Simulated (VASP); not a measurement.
# Cu3Pt (Pm-3m) in VASP: single point with LDA

Aim: the single point of Cu3Pt with LDA.

Everything below comes from runs of VASP 6.6.1. Logs are shortened: lines on timing, memory, paths and dates and some standing lists are left out, and cuts for length are marked.

### 1 The cell of the first run

Symmetry: Pm-3m, No. 221, cubic system. The conventional cell has a = 3.629 Å, b = 3.629 Å, c = 3.629 Å, α = 90.00°, β = 90.00°, γ = 90.00°. Within 3.4 Å of Cu (site symmetry 4/mmm) lie 8 Cu at 2.57 Å and 4 Pt at 2.57 Å. Within 3.4 Å of Pt (site symmetry m-3m) lie 12 Cu at 2.57 Å.

### 2 Single point, LDA

The input, INCAR:

```
ALGO = Normal ; EDIFF = 1E-6
ENCUT = 600 ; GGA = CA
GGA_COMPAT = F ; ISIF = 2
ISMEAR = 0 ; LASPH = T
LCHARG = F ; LREAL = F
LWAVE = F ; NBANDS = 30
NELM = 120 ; PREC = Accurate
SIGMA = 0.1
```

The input, KPOINTS:

```
k-points
0
Gamma
  12 12 12
```

The input, POSCAR:

```
Cu3Pt
1.0
    3.6285992247      0.0000000000      0.0000000000
    0.0000000000      3.6285992247      0.0000000000
    0.0000000000      0.0000000000      3.6285992247
Cu Pt
3 1
Direct
    0.0000000000      0.5000000000      0.5000000000
    0.5000000000      0.0000000000      0.5000000000
    0.5000000000      0.5000000000      0.0000000000
    0.0000000000      0.0000000000      0.0000000000
```

Potentials or basis: VASP PAW LDA potentials, release 64 (Cu, Pt).

Command:

```bash
cat potpaw_LDA.64/Cu/POTCAR potpaw_LDA.64/Pt/POTCAR > POTCAR
mpirun -np 1 vasp_std > vasp.out
```

OUTCAR:

```text
EDIFF = 1E-6
   ENCUT = 600
   GGA = CA
   ISIF = 2
   ISMEAR = 0
   LASPH = T
   LREAL = F
   NELM = 120
   PREC = Accurate

 ion  position               nearest neighbor table
   1  0.000  0.500  0.500-   2 2.57   3 2.57   4 2.57   3 2.57   4 2.57   2 2.57   4 2.57   4 2.57
                             2 2.57   3 2.57   3 2.57   2 2.57
   2  0.500  0.000  0.500-   1 2.57   3 2.57   4 2.57   3 2.57   4 2.57   1 2.57   3 2.57   3 2.57
                             1 2.57   4 2.57   4 2.57   1 2.57
   3  0.500  0.500  0.000-   1 2.57   2 2.57   4 2.57   1 2.57   2 2.57   2 2.57   4 2.57   2 2.57
                             1 2.57   4 2.57   1 2.57   4 2.57
   4  0.000  0.000  0.000-   1 2.57   2 2.57   3 2.57   1 2.57   2 2.57   1 2.57   3 2.57   1 2.57
                             2 2.57   3 2.57   2 2.57   3 2.57

  LATTYP: Found a simple cubic cell.
 ALAT       =     3.6285992247

  Lattice vectors:

 A1 = (   3.6285992247,   0.0000000000,   0.0000000000)
 A2 = (   0.0000000000,   3.6285992247,   0.0000000000)
 A3 = (   0.0000000000,   0.0000000000,   3.6285992247)

Analysis of symmetry for initial positions (statically):
=====================================================================
 Subroutine PRICEL returns:
 Original cell was already a primitive cell.

 Routine SETGRP: Setting up the symmetry group for a
 simple cubic supercell.

 Subroutine GETGRP returns: Found 48 space group operations
 (whereof 48 operations were pure point group operations)
 out of a pool of 48 trial point group operations.

The static configuration has the point symmetry O_h .

Analysis of symmetry for dynamics (positions and initial velocities):
=====================================================================
 Subroutine PRICEL returns:
 Original cell was already a primitive cell.

 Routine SETGRP: Setting up the symmetry group for a
 simple cubic supercell.

 Subroutine GETGRP returns: Found 48 space group operations
 (whereof 48 operations were pure point group operations)
 out of a pool of 48 trial point group operations.

The dynamic configuration has the point symmetry O_h .

 Subroutine INISYM returns: Found 48 space group operations
 (whereof 48 operations are pure point group operations),
 and found     1 'primitive' translations

----------------------------------------------------------------------------------------

                                     Primitive cell

  volume of cell :      47.7768

  direct lattice vectors                    reciprocal lattice vectors
     3.628599225  0.000000000  0.000000000     0.275588440  0.000000000  0.000000000
     0.000000000  3.628599225  0.000000000     0.000000000  0.275588440  0.000000000
     0.000000000  0.000000000  3.628599225     0.000000000  0.000000000  0.275588440

  length of vectors
     3.628599225  3.628599225  3.628599225     0.275588440  0.275588440  0.275588440

  position of ions in fractional coordinates (direct lattice)
     0.000000000  0.500000000  0.500000000
     0.500000000  0.000000000  0.500000000
     0.500000000  0.500000000  0.000000000
     0.000000000  0.000000000  0.000000000

  ion indices of the primitive-cell ions
   primitive index   ion index
                 1           1
                 2           2
                 3           3
                 4           4

----------------------------------------------------------------------------------------

 KPOINTS: k-points

Automatic generation of k-mesh.
 Grid dimensions read from file:
 generate k-points for:   12   12   12

 Generating k-lattice:

  Cartesian coordinates                     Fractional coordinates (reciprocal lattice)
     0.022965703  0.000000000  0.000000000     0.083333333  0.000000000  0.000000000
     0.000000000  0.022965703  0.000000000     0.000000000  0.083333333  0.000000000
     0.000000000  0.000000000  0.022965703     0.000000000  0.000000000  0.083333333

  Length of vectors
     0.022965703  0.022965703  0.022965703

  Shift w.r.t. Gamma in fractional coordinates (k-lattice)
     0.000000000  0.000000000  0.000000000

 Subroutine IBZKPT returns following result:
 ===========================================

 Found     84 irreducible k-points:

 Following reciprocal coordinates:
            Coordinates               Weight
  0.000000  0.000000  0.000000      1.000000
  0.083333  0.000000  0.000000      6.000000
  0.166667  0.000000  0.000000      6.000000
  0.250000  0.000000  0.000000      6.000000
  0.333333  0.000000  0.000000      6.000000
  0.416667  0.000000  0.000000      6.000000
[... 16 lines left out ...]
  0.333333  0.333333  0.000000     12.000000
  0.416667  0.333333  0.000000     24.000000
 [... further k-points ...]
   k-points           NKPTS =     84   k-points in BZ     NKDIM =     84   number of bands    NBANDS=     30
   number of dos      NEDOS =    301   number of ions     NIONS =      4
   total plane-waves  NPLWV =  27000
   dimension x,y,z NGX =    30 NGY =   30 NGZ =   30
   dimension x,y,z NGXF=    60 NGYF=   60 NGZF=   60
   ions per type =               3   1
   NGX,Y,Z   is equivalent  to a cutoff of  13.74, 13.74, 13.74 a.u.
   NGXF,Y,Z  is equivalent  to a cutoff of  27.49, 27.49, 27.49 a.u.
 SYSTEM =  unknown system
   PREC   = accura    normal or accurate (medium, high low for compatibility)
   ISTART =      0    job   : 0-new  1-cont  2-samecut
   ICHARG =      2    charge: 1-file 2-atom 10-const
   ISPIN  =      1    spin polarized calculation?
   LNONCOLLINEAR =      F non collinear calculations
   LSORBIT =      F    spin-orbit coupling
   LASPH  =      T    aspherical Exc in radial PAW
   ENCUT  =  600.0 eV  44.10 Ry    6.64 a.u.   7.25  7.25  7.25*2*pi/ulx,y,z
   NELM   =    120;   NELMIN=  2; NELMDL= -5     # of ELM steps
   EDIFF  = 0.1E-05   stopping-criterion for ELM
   LREAL  =      F    real-space projection
   EDIFFG = 0.1E-04   stopping-criterion for IOM
   NSW    =      0    number of steps for IOM
   IBRION =     -1    ionic relax: 0-MD 1-quasi-New 2-CG
   NFREE  =      0    steps in history (QN), initial steepest desc. (CG)
   ISIF   =      2    stress and relaxation
   ISYM   =      2    0-nonsym 1-usesym 2-fastsym
   POTIM  = 0.5000    time-step for ionic-motion
   TEBEG  =    0.0;   TEEND  =   0.0 temperature during run
   PSTRESS=    0.0 pullay stress
   NELECT =      43.0000    total number of electrons
   NUPDOWN=      -1.0000    fix difference up-down
   EMIN   =  10.00;   EMAX   =-10.00  energy-range for DOS
   EFERMI =   0.00;   METHOD = LEGACY
   ISMEAR =     0;   SIGMA  =   0.10  broadening in eV -4-tet -1-fermi 0-gaus
   EFERMI_NEDOS =   21; number of points for ismear=-14 and -15
   IALGO  =     38    algorithm
   IMIX   =      4    mixing-type and parameters
     AMIX     =   0.40;   BMIX     =  1.00
     AMIX_MAG =   1.60;   BMIX_MAG =  1.00
  volume/ion in A,a.u.               =      11.94        80.60
  Fermi-wavevector in a.u.,A,eV,Ry     =   1.580612  2.986924 33.991908  2.498335
  Thomas-Fermi vector in A             =   2.680813
   LORBIT       =      0    0 simple, 1 ext, 2 COOP (PROOUT), +10 PAW based schemes
   GGA     = CA    functional components
   LHFCALC =     F    Hartree Fock is set to
   AEXX    =    0.0000 exact exchange contribution
   IVDW    =     0    specifies the selected vdW correction
   LEPSILON=     F    determine dielectric tensor
   LRPA    =     F    only Hartree local field effects (RPA)
 non-spin polarized calculation
 Gauss-broadening in eV      SIGMA  =   0.10
  energy-cutoff  :      600.00
  volume of cell :       47.78
 maximum number of plane-waves:      1628
 NGX is ok and might be reduce to    30

 number of electron      42.9999978 magnetization

 Free energy of the ion-electron system (eV)
  ---------------------------------------------------
  ext. energy  EPLUGINS =         0.00000000
  ---------------------------------------------------
  free energy    TOTEN  =       -22.15809984 eV

  energy without entropy =      -22.15106322  energy(sigma->0) =      -22.15458153

 E-fermi :   8.9027     XC(G=0): -13.5935

 val. band max:        8.8874418287   @ k =   0.4167   0.2500   0.2500
 cond. band min:       8.9060213897   @ k =   0.4167   0.3333   0.0833
 fundamental gap:      0.0185795609
 Fermi energy:         8.9026537394

 k-point     1 :       0.0000    0.0000    0.0000
  band No.  band energies     occupation
      1      -0.8029      2.00000
      2       3.0104      2.00000
      3       3.0104      2.00000
      4       3.9328      2.00000
      5       3.9328      2.00000
      6       3.9328      2.00000
[... 22 lines left out ...]
     29      20.8442      0.00000
     30      20.8442      0.00000

 k-point     2 :       0.0833    0.0000    0.0000
  band No.  band energies     occupation
      1      -0.7112      2.00000
      2       3.0551      2.00000
      3       3.0561      2.00000
      4       3.9600      2.00000
      5       3.9662      2.00000
      6       3.9662      2.00000
[... 22 lines left out ...]
     29      20.8465      0.00000
     30      20.8465      0.00000

 k-point     3 :       0.1667    0.0000    0.0000
  band No.  band energies     occupation
      1      -0.4397      2.00000
      2       3.1714      2.00000
      3       3.1830      2.00000
      4       4.0393      2.00000
      5       4.0664      2.00000
      6       4.0664      2.00000
[... 22 lines left out ...]
     29      20.6268      0.00000
     30      20.8008      0.00000

 k-point     4 :       0.2500    0.0000    0.0000
  band No.  band energies     occupation
      1      -0.0016      2.00000
      2       3.2764      2.00000
      3       3.3739      2.00000
      4       4.1627      2.00000
      5       4.2318      2.00000
      6       4.2318      2.00000
[... 22 lines left out ...]
     29      20.5781      0.00000
     30      20.7661      0.00000

 k-point     5 :       0.3333    0.0000    0.0000
  band No.  band energies     occupation
      1       0.5760      2.00000
      2       3.2167      2.00000
      3       3.5895      2.00000
      4       4.3134      2.00000
      5       4.4568      2.00000
      6       4.4568      2.00000
[... 22 lines left out ...]
     29      19.7678      0.00000
     30      20.7359      0.00000
[... 526 lines left out ...]
     29      22.1920      0.00000
     30      22.6113      0.00000

 k-point    22 :       0.5000    0.2500    0.0000
  band No.  band energies     occupation
      1       2.4045      2.00000
      2       2.8505      2.00000
      3       4.2920      2.00000
      4       4.5833      2.00000
      5       4.6823      2.00000
      6       4.8848      2.00000
[... 22 lines left out ...]
     29      22.4809      0.00000
     30      23.0904      0.00000

 k-point    23 :       0.3333    0.3333    0.0000
  band No.  band energies     occupation
      1       1.8026      2.00000
      2       3.6423      2.00000
      3       4.2007      2.00000
      4       4.5777      2.00000
      5       4.5851      2.00000
      6       4.7972      2.00000
[... 22 lines left out ...]
     29      21.1444      0.00000
     30      21.8138      0.00000

 k-point    24 :       0.4167    0.3333    0.0000
  band No.  band energies     occupation
      1       2.3775      2.00000
      2       3.4261      2.00000
      3       4.3671      2.00000
      4       4.6133      2.00000
      5       4.7032      2.00000
      6       4.8868      2.00000
[... 22 lines left out ...]
     29      21.6607      0.00000
     30      22.0121      0.00000

 [... further k-points ...]
[... 5 lines left out ...]
  --------------------------------------------------------------------------------------
  -------------------------------------------------------------------------------------
  Total        0.2315707      0.2315707      0.2315707      0.0000000      0.0000000     -0.0000000
  in kB        7.7656404      7.7656404      7.7656404      0.0000000      0.0000000     -0.0000000
  external PRESSURE =       7.7656404 kB  Pullay stress =       0.0000000 kB

 VOLUME and BASIS-vectors are now :
 -----------------------------------------------------------------------------
  energy-cutoff  :      600.00
  volume of cell :       47.78
      direct lattice vectors                 reciprocal lattice vectors
     3.628599225  0.000000000  0.000000000     0.275588440  0.000000000  0.000000000
     0.000000000  3.628599225  0.000000000     0.000000000  0.275588440  0.000000000
     0.000000000  0.000000000  3.628599225     0.000000000  0.000000000  0.275588440

 POSITION                                       TOTAL-FORCE (eV/Angst)
 -----------------------------------------------------------------------------------
      0.00000      1.81430      1.81430         0.000000      0.000000      0.000000
      1.81430      0.00000      1.81430         0.000000      0.000000      0.000000
      1.81430      1.81430      0.00000         0.000000      0.000000      0.000000
      0.00000      0.00000      0.00000         0.000000      0.000000      0.000000
 -----------------------------------------------------------------------------------
    total drift:                                0.000000      0.000000     -0.000000

  FREE ENERGIE OF THE ION-ELECTRON SYSTEM (eV)
  ---------------------------------------------------
  free  energy   TOTEN  =       -22.1580998382 eV

  energy  without entropy=      -22.1510632203  energy(sigma->0) =      -22.15458153
```

It took 4 min on 1 thread of Intel Xeon 8259CL, shared host; peak memory 0.25 GiB.

What came out:

```yaml
Free_energy: -22.1581 eV
Pressure: 0.8 GPa
Band_gap_on_the_k_mesh: zero (an odd number of electrons rules out a gap without spin polarisation)
```

Caveat: spin-orbit coupling is left out, which moves the levels of the heavy elements.
